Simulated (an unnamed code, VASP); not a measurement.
# Two plane-wave programs on MgO

```
Mg O
1.0
     5.08522    0.00000    0.00000
     0.00000    3.17826    0.00000
     0.00000    0.00000    5.50491
Mg O
2 2
Direct
  0.00000 0.00000 0.00000
  0.00000 0.50000 0.50000
  0.76000 0.00000 0.66667
  0.24000 0.00000 0.33333
```

Change from the starting cell: ordered vacancies on the anion sites of cadmium iodide (P2/m, No. 10).

Alike in both runs: task single point; functional PBE; k mesh 4 × 6 × 4; occupations gaussian, width 0.1 eV; no spin polarisation.

```csv
,VASP,unnamed code
version,VASP 6.6.1,unnamed code
potentials or method,"VASP PAW PBE potentials, release 64 (Mg, O)","scalar-relativistic, plane waves, PAW"
plane-wave cutoff (eV),520,420
valence electrons in the cell,16,32
```

```csv
,VASP,unnamed code,unnamed code less VASP
gap on the k mesh at the Fermi level (eV),none,none,-
pressure (GPa),-10.3,-10.1,+0.16
"traceless stress, the component that is largest in VASP (GPa)",6.75,6.80,+0.045
rms of the force components (eV/Å),1.399,1.397,-0.0026
```

Atom by atom the forces differ by 0.005 eV/Å (rms over components). A gap of «none» marks a metal or a gap that the smearing closes. VASP's potentials hold 16 valence electrons a cell and the unnamed code's 32, so a difference there can come from the potentials and not from the codes.

Cost of the runs:

- unnamed code: 2.4 s of wall time on 1 thread of an Intel Xeon at 2.7 GHz, started by `dft run input.yaml --threads 1 --pin off --max-ram 2560MiB --backend cpu --events-out ev --progress --plain --runs-dir out`.

Each time is that of a single run on a shared host, so it is rough. A run may also have computed things that aren't shown. The unnamed code was a development build. These times show the scale of the cost.
